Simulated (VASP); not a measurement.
A run of VASP 6.6.1 is set up as follows.

Contents of INCAR:

```
SYSTEM = Be7Te
PREC     = Accurate       ! precision mode
ENCUT    = 600            ! plane-wave cutoff, eV
EDIFF    = 1E-6           ! SCF threshold, eV
ISMEAR   = 0              ! smearing method
SIGMA    = 0.1            ! smearing width, eV
LREAL    = .FALSE.        ! projectors in reciprocal space
LASPH    = .TRUE.         ! aspherical terms in the spheres
NELM     = 120            ! most SCF steps
ALGO     = Normal         ! electronic algorithm
ISIF     = 2              ! what is computed and relaxed
LWAVE    = .FALSE.        ! write WAVECAR
LCHARG   = .FALSE.        ! write CHGCAR
GGA      = PE             ! functional
NBANDS   = 20             ! bands
GGA_COMPAT= .FALSE.
```

The input KPOINTS:

```
regular mesh
0
G
  4 4 4
  0 0 0
```

POSCAR

```
Be7Te
1.0
    3.8118310902      0.0615456303      0.1596631702
   -0.1176729007      4.3276106363     -0.0020542629
   -0.9836564745     -1.3111131843      5.6909086723
Be Te
7 1
Direct
    0.4280144505      0.1503974090      0.0353557173
    0.3770966206      0.8185768852      0.6792740584
    0.3093472611      0.4706055160      0.3666011462
    0.3063084044      0.9825630559      0.3608637965
    0.4962348650      0.3053166890      0.7083344253
    0.7978714148      0.2383157842      0.3850788893
    0.8117570126      0.7563539768      0.4354996892
    0.0493346411      0.6087139138      0.9500656677
```

Potentials or basis: VASP PAW PBE potentials, release 64 (Be, Te).

Command:

```bash
$ cat potpaw_PBE.64/Be/POTCAR potpaw_PBE.64/Te/POTCAR > POTCAR
$ mpirun -np 1 vasp_std > vasp.out
```

Predict the largest force.

0.042 eV/Å.

Estimate the band gap on the k mesh.

zero (bands 10 and 11 overlap by 1.43 eV).

Predict the pressure.

-0.1 GPa.

Stress tensor (GPa, compression positive):
```
-0.23 -0.04  0.03
-0.04 -0.07 -0.04
 0.03 -0.04 -0.02
```

Caveat: the k points lie up to 0.42 Å⁻¹ apart, too coarse for converged energies and pressures of a metal; spin-orbit coupling is left out, which moves the levels of the heavy elements.

The PBE single point behind this (8 atoms in its input) took 1.7 min (wall time) on one MPI rank of Intel Xeon 8481C. The host was shared with other jobs, which can slow a run.
